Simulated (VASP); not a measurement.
Hf8CuO16 (a cell with a defect), 25 atoms in the cell. The cell holds a defect, 25 atoms: a = 7.192 Å, b = 7.352 Å, c = 7.330 Å, α = 58.66°, β = 60.82°, γ = 60.52°. 

- Program: VASP 6.6.1
- Task: single point
- Functional: PBE
- Potentials or basis: VASP PAW PBE potentials, release 64 (Hf_pv, O, Cu)
- Cutoff: 520 eV
- k mesh: 1 × 1 × 1, shifted
- Occupations: fermi-dirac, width 0.01 eV
- Spin: no spin polarisation
- Dipole correction: no
- Charge: 1
- Further INCAR settings: ALGO = Normal; EDIFF = 1e-06; NBANDS = 112; NELECT = 186.0

Potentials or basis: VASP PAW PBE potentials, release 64 (Hf_pv, O, Cu).

The run is started by

```bash
$ cat potpaw_PBE.64/Hf_pv/POTCAR potpaw_PBE.64/O/POTCAR potpaw_PBE.64/Cu/POTCAR > POTCAR
$ mpirun -np 1 vasp_std > vasp.out
```

Hardware: 1 thread of Intel Xeon 8481C, on a shared host.

Question: How long does it take, and how much memory?

Answer: It took 7.3 min on 1 thread of Intel Xeon 8481C, on a shared host, peak memory 0.44 GiB. Counts: scf iterations 20, k points 4.
